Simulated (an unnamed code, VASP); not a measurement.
Two plane-wave programs on ZnSnP2

POSCAR

```
ZnSnP2
1.0
    4.0052248108      0.0861123334      0.0000000000
    0.0861123334      4.0052248108      0.0000000000
    0.0000000000      0.0000000000      5.6299616826
Zn Sn P
1 1 2
Direct
    0.0000000000      0.0000000000      0.0000000000
    0.5000000000      0.5000000000      0.5000000000
    0.0000000000      0.5000000000      0.2269203651
    0.5000000000      0.0000000000      0.7730796349
```

The input INCAR.step1:

```
SYSTEM = ZnSnP2
  ALGO = Normal
  EDIFF = 1E-5
  ENCUT = 550
  GGA = PE
  GGA_COMPAT = .FALSE.
  ISMEAR = 0
  LASPH = .TRUE.
  LCHARG = .FALSE.
  LREAL = .FALSE.
  LWAVE = .TRUE.
  NBANDS = 26
  NELM = 120
  PREC = Accurate
  SIGMA = 0.01
```

Contents of INCAR.step2:

```
SYSTEM = ZnSnP2
  ALGO = Normal
  EDIFF = 1E-6
  ENCUT = 550
  GGA_COMPAT = .FALSE.
  ISIF = 2
  ISMEAR = 0
  ISTART = 1
  LASPH = .TRUE.
  LCHARG = .FALSE.
  LMIXTAU = .TRUE.
  LREAL = .FALSE.
  LWAVE = .FALSE.
  METAGGA = R2SCAN
  NBANDS = 26
  NELM = 120
  PREC = Accurate
  SIGMA = 0.01
```

The input KPOINTS:

```
k-points
0
G
  6 6 4
  0 0 0
```

Input for the unnamed code:

```yaml
crystal:
  lattice:
    - [4.0052248108, 0.0861123334, 0.0]
    - [0.0861123334, 4.0052248108, 0.0]
    - [0.0, 0.0, 5.6299616826]
  atoms:
    - { symbol: Zn, position: [0.0, 0.0, 0.0] }
    - { symbol: Sn, position: [0.5, 0.5, 0.5] }
    - { symbol: P, position: [0.0, 0.5, 0.2269203651] }
    - { symbol: P, position: [0.5, 0.0, 0.7730796349] }
kpoints:
  mp_grid: { grid: [6, 6, 4] }
  band_path:
    path:
      - [0.0, 0.0, 0.0]
      - [0.0, 0.5, 0.0]
      - [0.5, 0.5, 0.0]
      - [0.0, 0.0, 0.5]
      - [0.0, 0.5, 0.5]
      - [0.5, 0.5, 0.5]
    npoints: 1
hamiltonian:
  xc: r2scan
scf:
  occupations: { method: fixed }
  n_extra_bands: 5
output:
  forces: true
  stress: true
  eigenvalues: true
```

Change from the starting cell: shear_xy strain +4.3%.

Alike in both runs: task single point; functional r2SCAN; k mesh 6 × 6 × 4; no spin polarisation.

```csv
,VASP,unnamed code
version,VASP 6.6.1,unnamed code
potentials or method,"VASP PAW PBE potentials, release 64 (Zn, Sn_d, P)","plane waves, PAW"
plane-wave cutoff (eV),550,500
occupations,"gaussian, width 0.01 eV",fixed
valence electrons in the cell,36,36
```

VASP gave:

```
gap on the k mesh at the Fermi level (eV)                     : 0.74
pressure (GPa)                                                : -0.1
traceless stress, the component that is largest in VASP (GPa) : -1.29
rms of the force components (eV/Å)                            : 0.008
```

Task: What did the unnamed code give for the same quantities?

Result: gap on the k mesh at the Fermi level (eV): 0.73; pressure (GPa): 0.0; traceless stress, the component that is largest in VASP (GPa): -1.28; rms of the force components (eV/Å): 0.001.

VASP's potentials were made for PBE, not for r2SCAN. Atom by atom the forces differ by 0.007 eV/Å (rms over components).

Run times:

- unnamed code: 7 s of wall time on 4 threads of an Arm Neoverse V1, started by `dft run input.yaml --threads 4 --pin off --max-ram 5529MiB --backend cpu --events-out ev --progress --plain --runs-dir out`.

Each run was timed once on a host shared with other jobs, which can slow it. A time includes anything else that the run computed. The unnamed code was a development build.
